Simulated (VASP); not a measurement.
# Ba (Im-3m) in VASP: a series of runs

Ba is run at these levels: LDA; tasks: single point.

Everything below comes from runs of VASP 6.6.1. Logs are shortened: lines on timing, memory, paths and dates and some standing lists are left out, and cuts for length are marked.

## 1. The cell of the first run

The structure is cubic, space group Im-3m (No. 229). The conventional cell has a = 4.763 Å, b = 4.763 Å, c = 4.763 Å, α = 90.00°, β = 90.00°, γ = 90.00°. Within 5.4 Å of Ba (site symmetry m-3m) lie 14 Ba at 4.13 to 4.76 Å.

## 2. Single point, LDA

File INCAR:

```
  ALGO = Normal
  EDIFF = 1E-6
  ENCUT = 500
  GGA_COMPAT = False
  ISIF = 2
  ISMEAR = 0
  LASPH = True
  LCHARG = True
  LELF = True
  LREAL = False
  LVHAR = True
  LWAVE = False
  NBANDS = 11
  NELM = 120
  PREC = Accurate
  SIGMA = 0.1
```

File KPOINTS:

```
k-points
0
Gamma
  10 10 10
```

File POSCAR:

```
Ba
1.0
   -2.3817091328      2.3817091328      2.3817091328
    2.3817091328     -2.3817091328      2.3817091328
    2.3817091328      2.3817091328     -2.3817091328
Ba
1
Direct
    0.0000000000      0.0000000000      0.0000000000
```

Potentials or basis: VASP PAW LDA potentials, release 64 (Ba_sv).

The run is started by

```sh
$ cat potpaw_LDA.64/Ba_sv/POTCAR > POTCAR
$ mpirun -np 1 vasp_std > vasp.out
```

OUTCAR:

```text
EDIFF = 1E-6
   ENCUT = 500
   ISIF = 2
   ISMEAR = 0
   LASPH = True
   LREAL = False
   NELM = 120
   PREC = Accurate

 ion  position               nearest neighbor table
   1  0.000  0.000  0.000-

  LATTYP: Found a body centered cubic cell.
 ALAT       =     4.7634182656

  Lattice vectors:

 A1 = (  -2.3817091328,   2.3817091328,   2.3817091328)
 A2 = (   2.3817091328,  -2.3817091328,   2.3817091328)
 A3 = (   2.3817091328,   2.3817091328,  -2.3817091328)

Analysis of symmetry for initial positions (statically):
=====================================================================
 Subroutine PRICEL returns:
 Original cell was already a primitive cell.

 Routine SETGRP: Setting up the symmetry group for a
 body centered cubic supercell.

 Subroutine GETGRP returns: Found 48 space group operations
 (whereof 48 operations were pure point group operations)
 out of a pool of 48 trial point group operations.

The static configuration has the point symmetry O_h .

Analysis of symmetry for dynamics (positions and initial velocities):
=====================================================================
 Subroutine PRICEL returns:
 Original cell was already a primitive cell.

 Routine SETGRP: Setting up the symmetry group for a
 body centered cubic supercell.

 Subroutine GETGRP returns: Found 48 space group operations
 (whereof 48 operations were pure point group operations)
 out of a pool of 48 trial point group operations.

The dynamic configuration has the point symmetry O_h .

 Subroutine INISYM returns: Found 48 space group operations
 (whereof 48 operations are pure point group operations),
 and found     1 'primitive' translations

----------------------------------------------------------------------------------------

                                     Primitive cell

  volume of cell :      54.0413

  direct lattice vectors                    reciprocal lattice vectors
    -2.381709133  2.381709133  2.381709133     0.000000000  0.209933276  0.209933276
     2.381709133 -2.381709133  2.381709133     0.209933276  0.000000000  0.209933276
     2.381709133  2.381709133 -2.381709133     0.209933276  0.209933276  0.000000000

  length of vectors
     4.125241227  4.125241227  4.125241227     0.296890486  0.296890486  0.296890486

  position of ions in fractional coordinates (direct lattice)
     0.000000000  0.000000000  0.000000000

  ion indices of the primitive-cell ions
   primitive index   ion index
                 1           1

----------------------------------------------------------------------------------------

 KPOINTS: k-points

Automatic generation of k-mesh.
 Grid dimensions read from file:
 generate k-points for:   10   10   10

 Generating k-lattice:

  Cartesian coordinates                     Fractional coordinates (reciprocal lattice)
     0.000000000  0.020993328  0.020993328     0.100000000  0.000000000  0.000000000
     0.020993328  0.000000000  0.020993328     0.000000000  0.100000000  0.000000000
     0.020993328  0.020993328  0.000000000     0.000000000  0.000000000  0.100000000

  Length of vectors
     0.029689049  0.029689049  0.029689049

  Shift w.r.t. Gamma in fractional coordinates (k-lattice)
     0.000000000  0.000000000  0.000000000

 Subroutine IBZKPT returns following result:
 ===========================================

 Found     47 irreducible k-points:

 Following reciprocal coordinates:
            Coordinates               Weight
  0.000000  0.000000  0.000000      1.000000
  0.100000  0.000000  0.000000     12.000000
  0.200000  0.000000  0.000000     12.000000
  0.300000  0.000000  0.000000     12.000000
  0.400000  0.000000  0.000000     12.000000
  0.500000  0.000000  0.000000      6.000000
[... 16 lines left out ...]
  0.300000  0.300000  0.100000      8.000000
 -0.300000  0.300000  0.100000     24.000000
 [... further k-points ...]
   k-points           NKPTS =     47   k-points in BZ     NKDIM =     47   number of bands    NBANDS=     11
   number of dos      NEDOS =    301   number of ions     NIONS =      1
   total plane-waves  NPLWV =  27000
   dimension x,y,z NGX =    30 NGY =   30 NGZ =   30
   dimension x,y,z NGXF=    60 NGYF=   60 NGZF=   60
   ions per type =               1
   NGX,Y,Z   is equivalent  to a cutoff of  12.09, 12.09, 12.09 a.u.
   NGXF,Y,Z  is equivalent  to a cutoff of  24.18, 24.18, 24.18 a.u.
 SYSTEM =  unknown system
   PREC   = accura    normal or accurate (medium, high low for compatibility)
   ISTART =      0    job   : 0-new  1-cont  2-samecut
   ICHARG =      2    charge: 1-file 2-atom 10-const
   ISPIN  =      1    spin polarized calculation?
   LNONCOLLINEAR =      F non collinear calculations
   LSORBIT =      F    spin-orbit coupling
   LASPH  =      T    aspherical Exc in radial PAW
   ENCUT  =  500.0 eV  36.75 Ry    6.06 a.u.   7.52  7.52  7.52*2*pi/ulx,y,z
   NELM   =    120;   NELMIN=  2; NELMDL= -5     # of ELM steps
   EDIFF  = 0.1E-05   stopping-criterion for ELM
   LREAL  =      F    real-space projection
   EDIFFG = 0.1E-04   stopping-criterion for IOM
   NSW    =      0    number of steps for IOM
   IBRION =     -1    ionic relax: 0-MD 1-quasi-New 2-CG
   NFREE  =      0    steps in history (QN), initial steepest desc. (CG)
   ISIF   =      2    stress and relaxation
   ISYM   =      2    0-nonsym 1-usesym 2-fastsym
   POTIM  = 0.5000    time-step for ionic-motion
   TEBEG  =    0.0;   TEEND  =   0.0 temperature during run
   PSTRESS=    0.0 pullay stress
   NELECT =      10.0000    total number of electrons
   NUPDOWN=      -1.0000    fix difference up-down
   EMIN   =  10.00;   EMAX   =-10.00  energy-range for DOS
   EFERMI =   0.00;   METHOD = LEGACY
   ISMEAR =     0;   SIGMA  =   0.10  broadening in eV -4-tet -1-fermi 0-gaus
   EFERMI_NEDOS =   21; number of points for ismear=-14 and -15
   IALGO  =     38    algorithm
   IMIX   =      4    mixing-type and parameters
     AMIX     =   0.40;   BMIX     =  1.00
     AMIX_MAG =   1.60;   BMIX_MAG =  1.00
  volume/ion in A,a.u.               =      54.04       364.69
  Fermi-wavevector in a.u.,A,eV,Ry     =   0.932895  1.762916 11.841057  0.870293
  Thomas-Fermi vector in A             =   2.059540
   LORBIT       =      0    0 simple, 1 ext, 2 COOP (PROOUT), +10 PAW based schemes
   GGA     = CA    functional components
   LHFCALC =     F    Hartree Fock is set to
   AEXX    =    0.0000 exact exchange contribution
   IVDW    =     0    specifies the selected vdW correction
   LEPSILON=     F    determine dielectric tensor
   LRPA    =     F    only Hartree local field effects (RPA)
 non-spin polarized calculation
 Gauss-broadening in eV      SIGMA  =   0.10
  energy-cutoff  :      500.00
  volume of cell :       54.04
 maximum number of plane-waves:      1409
   NGX = 15   NGY = 15   NGZ = 15

 number of electron      10.0000002 magnetization

 Free energy of the ion-electron system (eV)
  ---------------------------------------------------
  ext. energy  EPLUGINS =         0.00000000
  ---------------------------------------------------
  free energy    TOTEN  =        -2.25091319 eV

  energy without entropy =       -2.24355742  energy(sigma->0) =       -2.24723531

 E-fermi :   1.9378     XC(G=0):  -8.1312

 val. band max:        1.9179934978   @ k =   0.3000   0.3000   0.0000
 cond. band min:       1.9729841985   @ k =  -0.4000  -0.4000   0.1000
 fundamental gap:      0.0549907007
 Fermi energy:         1.9378121784

 k-point     1 :       0.0000    0.0000    0.0000
  band No.  band energies     occupation
      1     -26.6215      2.00000
      2     -11.4643      2.00000
      3     -11.4643      2.00000
      4     -11.4643      2.00000
      5      -0.8432      2.00000
      6       3.8862      0.00000
      7       3.8862      0.00000
      8       3.8862      0.00000
      9       5.5708      0.00000
     10       5.5708      0.00000
     11       9.3858      0.00000

 k-point     2 :       0.1000    0.0000    0.0000
  band No.  band energies     occupation
      1     -26.6134      2.00000
      2     -11.5442      2.00000
      3     -11.4879      2.00000
      4     -11.4650      2.00000
      5      -0.6172      2.00000
      6       3.7087      0.00000
      7       3.7915      0.00000
      8       4.1171      0.00000
      9       5.2932      0.00000
     10       5.5524      0.00000
     11       9.6432      0.00000

 k-point     3 :       0.2000    0.0000    0.0000
  band No.  band energies     occupation
      1     -26.5922      2.00000
      2     -11.7447      2.00000
      3     -11.5489      2.00000
      4     -11.4670      2.00000
      5      -0.0286      2.00000
      6       3.3174      0.00000
      7       3.4140      0.00000
      8       4.7915      0.00000
      9       5.1766      0.00000
     10       5.5683      0.00000
     11      10.0647      0.00000

 k-point     4 :       0.3000    0.0000    0.0000
  band No.  band energies     occupation
      1     -26.5659      2.00000
      2     -11.9773      2.00000
      3     -11.6223      2.00000
      4     -11.4695      2.00000
      5       0.6233      2.00000
      6       2.9271      0.00000
      7       3.1373      0.00000
      8       5.4231      0.00000
      9       5.7244      0.00000
     10       5.8522      0.00000
     11       9.5564      0.00000
[... 239 lines left out ...]
 k-point    22 :      -0.2000    0.2000    0.1000
  band No.  band energies     occupation
      1     -26.5850      2.00000
      2     -11.7467      2.00000
      3     -11.5741      2.00000
      4     -11.5263      2.00000
      5       0.1729      2.00000
      6       3.4492      0.00000
      7       3.5035      0.00000
      8       4.3858      0.00000
      9       4.6990      0.00000
     10       6.1085      0.00000
     11      10.4101      0.00000

 k-point    23 :       0.3000    0.3000    0.1000
  band No.  band energies     occupation
      1     -26.5295      2.00000
      2     -11.9512      2.00000
      3     -11.9512      2.00000
      4     -11.6318      2.00000
      5       2.1103      0.01472
      6       2.7690      0.00000
      7       2.7690      0.00000
      8       6.1940      0.00000
      9       6.1940      0.00000
     10       7.0296      0.00000
     11       9.5582      0.00000

 k-point    24 :      -0.3000    0.3000    0.1000
  band No.  band energies     occupation
      1     -26.5593      2.00000
      2     -11.9665      2.00000
      3     -11.6488      2.00000
      4     -11.5262      2.00000
      5       0.8199      2.00000
      6       3.0034      0.00000
      7       3.1408      0.00000
      8       4.7061      0.00000
      9       5.7560      0.00000
     10       6.2208      0.00000
     11       9.4579      0.00000

 [... further k-points ...]

------------------------ aborting loop because EDIFF is reached ----------------------------------------

  FORCE on cell =-STRESS in cart. coord.  units (eV):
  Direction    XX          YY          ZZ          XY          YZ          ZX
  --------------------------------------------------------------------------------------
  -------------------------------------------------------------------------------------
  Total        0.0292000      0.0292000      0.0292000     -0.0000000      0.0000000     -0.0000000
  in kB        0.8656992      0.8656992      0.8656992     -0.0000000      0.0000000     -0.0000000
  external PRESSURE =       0.8656992 kB  Pullay stress =       0.0000000 kB

 VOLUME and BASIS-vectors are now :
 -----------------------------------------------------------------------------
  energy-cutoff  :      500.00
  volume of cell :       54.04
      direct lattice vectors                 reciprocal lattice vectors
    -2.381709133  2.381709133  2.381709133     0.000000000  0.209933276  0.209933276
     2.381709133 -2.381709133  2.381709133     0.209933276  0.000000000  0.209933276
     2.381709133  2.381709133 -2.381709133     0.209933276  0.209933276  0.000000000

 POSITION                                       TOTAL-FORCE (eV/Angst)
 -----------------------------------------------------------------------------------
      0.00000      0.00000      0.00000         0.000000      0.000000      0.000000
 -----------------------------------------------------------------------------------
    total drift:                               -0.000000     -0.000000      0.000000

  FREE ENERGIE OF THE ION-ELECTRON SYSTEM (eV)
  ---------------------------------------------------
  free  energy   TOTEN  =        -2.2509131888 eV

  energy  without entropy=       -2.2435574245  energy(sigma->0) =       -2.24723531
```

Wall time 23 s (1 thread of Intel Xeon 8481C, shared host); peak memory 0.16 GiB.

Results:

| Item | Value |
| --- | --- |
| Free energy | -2.2509 eV |
| Pressure | 0.1 GPa |
| Band gap on the k mesh | zero (bands 5 and 6 overlap by 1.22 eV) |

Levels at points of the mesh, in eV from the Fermi level:
| k point | band 1 | band 2 | band 3 | band 4 | band 5 | band 6 | band 7 | band 8 | band 9 | band 10 |
| --- | --- | --- | --- | --- | --- | --- | --- | --- | --- | --- |
| (0.00, 0.00, 0.00) | -28.56 | -13.40 | -13.40 | -13.40 | -2.78 | 1.95 | 1.95 | 1.95 | 3.63 | 3.63 |
| (0.50, 0.00, 0.00) | -28.47 | -14.16 | -13.64 | -13.41 | -1.00 | 0.63 | 1.88 | 3.64 | 4.31 | 6.09 |
| (0.50, 0.50, 0.50) | -28.41 | -13.92 | -13.92 | -13.92 | -0.75 | -0.75 | 5.20 | 5.20 | 5.20 | 5.46 |

Caveat: spin-orbit coupling is left out, which moves the levels of the heavy elements.

## 3. Single point, LDA

File INCAR:

```
SYSTEM = Ba
ALGO     = Normal         ! electronic algorithm
EDIFF    = 1E-6           ! SCF threshold, eV
ENCUT    = 500            ! plane-wave cutoff, eV
GGA_COMPAT= .FALSE.      
ISIF     = 2              ! what is computed and relaxed
ISMEAR   = -1             ! smearing method
LASPH    = .TRUE.         ! aspherical terms in the spheres
LCHARG   = .TRUE.         ! write CHGCAR
LELF     = .TRUE.         ! ELF
LREAL    = .FALSE.        ! projectors in reciprocal space
LVHAR    = .TRUE.       
LWAVE    = .FALSE.        ! write WAVECAR
NBANDS   = 11             ! bands
NELM     = 120            ! most SCF steps
PREC     = Accurate       ! precision mode
SIGMA    = 0.15           ! smearing width, eV
```

File KPOINTS:

```
k-points
0
G
  12 12 12
  0 0 0
```

POSCAR is that of step 2.

Potentials or basis: VASP PAW LDA potentials, release 64 (Ba_sv).

The run is started by

```sh
$ cat potpaw_LDA.64/Ba_sv/POTCAR > POTCAR
$ mpirun -np 1 vasp_std > vasp.out
```

OUTCAR:

```text
SYSTEM = Ba
   EDIFF = 1E-6
   ENCUT = 500
   ISIF = 2
   ISMEAR = -1
   LASPH = .TRUE.
   LREAL = .FALSE.
   NELM = 120
   PREC = Accurate

 ion  position               nearest neighbor table
   1  0.000  0.000  0.000-

  LATTYP: Found a body centered cubic cell.
 ALAT       =     4.7634182656

  Lattice vectors:

 A1 = (  -2.3817091328,   2.3817091328,   2.3817091328)
 A2 = (   2.3817091328,  -2.3817091328,   2.3817091328)
 A3 = (   2.3817091328,   2.3817091328,  -2.3817091328)

Analysis of symmetry for initial positions (statically):
=====================================================================
 Subroutine PRICEL returns:
 Original cell was already a primitive cell.

 Routine SETGRP: Setting up the symmetry group for a
 body centered cubic supercell.

 Subroutine GETGRP returns: Found 48 space group operations
 (whereof 48 operations were pure point group operations)
 out of a pool of 48 trial point group operations.

The static configuration has the point symmetry O_h .

Analysis of symmetry for dynamics (positions and initial velocities):
=====================================================================
 Subroutine PRICEL returns:
 Original cell was already a primitive cell.

[... 165 lines left out ...]
      5      -0.8418      2.00000
      6       3.8900      0.00001
      7       3.8900      0.00001
      8       3.8900      0.00001
      9       5.5743      0.00000
     10       5.5743      0.00000
     11       9.3865      0.00000
[... 309 lines left out ...]
 k-point    24 :       0.4167    0.0833    0.0833
  band No.  band energies     occupation
      1     -26.5264      2.00000
      2     -12.1653      2.00000
      3     -11.7333      2.00000
      4     -11.5165      2.00000
      5       1.2771      1.98345
      6       2.5092      0.06288
      7       3.5673      0.00006
      8       5.7294      0.00000
      9       6.2806      0.00000
     10       8.3542      0.00000
     11       8.6040      0.00000

 [... further k-points ...]

------------------------ aborting loop because EDIFF is reached ----------------------------------------

  FORCE on cell =-STRESS in cart. coord.  units (eV):
  Direction    XX          YY          ZZ          XY          YZ          ZX
  --------------------------------------------------------------------------------------
  -------------------------------------------------------------------------------------
  Total        0.0316740      0.0316740      0.0316740     -0.0000000      0.0000000      0.0000000
  in kB        0.9390475      0.9390475      0.9390475     -0.0000000      0.0000000      0.0000000
  external PRESSURE =       0.9390475 kB  Pullay stress =       0.0000000 kB

 VOLUME and BASIS-vectors are now :
 -----------------------------------------------------------------------------
  energy-cutoff  :      500.00
  volume of cell :       54.04
      direct lattice vectors                 reciprocal lattice vectors
    -2.381709133  2.381709133  2.381709133     0.000000000  0.209933276  0.209933276
     2.381709133 -2.381709133  2.381709133     0.209933276  0.000000000  0.209933276
     2.381709133  2.381709133 -2.381709133     0.209933276  0.209933276  0.000000000

 POSITION                                       TOTAL-FORCE (eV/Angst)
 -----------------------------------------------------------------------------------
      0.00000      0.00000      0.00000        -0.000000     -0.000000      0.000000
 -----------------------------------------------------------------------------------
    total drift:                               -0.000000     -0.000000      0.000000

  FREE ENERGIE OF THE ION-ELECTRON SYSTEM (eV)
  ---------------------------------------------------
  free  energy   TOTEN  =        -2.2966219400 eV

  energy  without entropy=       -2.1946190949  energy(sigma->0) =       -2.24562052
```

Wall time 24 s (1 thread of Intel Xeon 8481C, shared host); peak memory 0.17 GiB.

What came out:

```yaml
Free_energy: -2.2966 eV
Pressure: 0.1 GPa
Band_gap_on_the_k_mesh: zero (bands 5 and 6 overlap by 1.45 eV)
```

Caveat: spin-orbit coupling is left out, which moves the levels of the heavy elements.

The gap in the log of VASP goes by the Fermi energy; the results here count the filled bands.